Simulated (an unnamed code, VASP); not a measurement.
## One calculation of P, two programs

File POSCAR:

```
P
1.0
    1.6739534227      0.9664574592      3.0827348119
   -1.6739534227      0.9664574592      3.0827348119
    0.0000000000     -1.9329149184      3.0827348119
P
2
Direct
    0.2270802500      0.2270802500      0.2270802500
    0.7729197500      0.7729197500      0.7729197500
```

Contents of INCAR.step1:

```
SYSTEM = P
  ALGO = Normal
  EDIFF = 1E-4
  ENCUT = 520
  GGA = PE
  ISMEAR = 0
  LASPH = .True.
  LCHARG = .False.
  LREAL = .False.
  LWAVE = .True.
  NBANDS = 12
  NELM = 60
  PREC = Accurate
  SIGMA = 0.15
```

The input INCAR.step2:

```
SYSTEM = P
  ALGO = Normal
  EDIFF = 1E-6
  ENCUT = 520
  ISIF = 2
  ISMEAR = 0
  ISTART = 1
  LASPH = .True.
  LCHARG = .False.
  LMIXTAU = .True.
  LREAL = .False.
  LWAVE = .False.
  METAGGA = R2SCAN
  NBANDS = 12
  NELM = 60
  PREC = Accurate
  SIGMA = 0.15
```

Contents of KPOINTS:

```
k-points
0
Gamma
  18 18 18
  0 0 0
```

Input for the unnamed code:

```yaml
crystal:
  lattice:
    - [1.6739534227, 0.9664574592, 3.0827348119]
    - [-1.6739534227, 0.9664574592, 3.0827348119]
    - [0.0, -1.9329149184, 3.0827348119]
  atoms:
    - { symbol: P, position: [0.22708025, 0.22708025, 0.22708025] }
    - { symbol: P, position: [0.77291975, 0.77291975, 0.77291975] }
basis:
  ecutwfc: 500
kpoints:
  mp_grid: { grid: [18, 18, 18] }
hamiltonian:
  xc: r2scan
scf:
  occupations: { method: gaussian, width: 0.15 }
output:
  forces: true
  stress: true
  eigenvalues: true
```

Change from the starting cell: strain -0.030 along x and y, -0.015 along z, atoms carried along.

Alike in both runs: task single point; functional r2SCAN; k mesh 18 × 18 × 18; occupations gaussian, width 0.15 eV; no spin polarisation.

|  | VASP | unnamed code |
| --- | --- | --- |
| version | VASP 6.6.1 | unnamed code |
| potentials or method | VASP PAW PBE potentials, release 64 (P) | scalar-relativistic, plane waves, PAW |
| plane-wave cutoff (eV) | 520 | 500 |
| valence electrons in the cell | 10 | 10 |

VASP gave:

| Item | Value |
| --- | --- |
| gap on the k mesh at the Fermi level (eV) | none |
| pressure (GPa) | 8.8 |
| traceless stress, the component that is largest in VASP (GPa) | -3.79 |
| rms of the force components (eV/Å) | 0.276 |

What did the unnamed code give for the same quantities?

gap on the k mesh at the Fermi level (eV): none; pressure (GPa): 9.5; traceless stress, the component that is largest in VASP (GPa): -4.02; rms of the force components (eV/Å): 0.335.

VASP's potentials were made for PBE, not for r2SCAN. Atom by atom the forces differ by 0.059 eV/Å (rms over components). A gap of «none» marks a metal or a gap that the smearing closes. With one functional, cell and mesh, what is left measures potentials, basis and numerics.

How long it took:

- unnamed code: 11 s of wall time on 1 thread of an Intel Xeon 6975P-C (Granite Rapids), started by `dft run input.yaml --threads 1 --pin off --max-ram 2560MiB --backend cpu --events-out ev --progress --plain --runs-dir out`.

Each time is that of a single run on a host shared with other jobs, which can slow it. A run may also have computed things that aren't shown. The unnamed code was a development build.
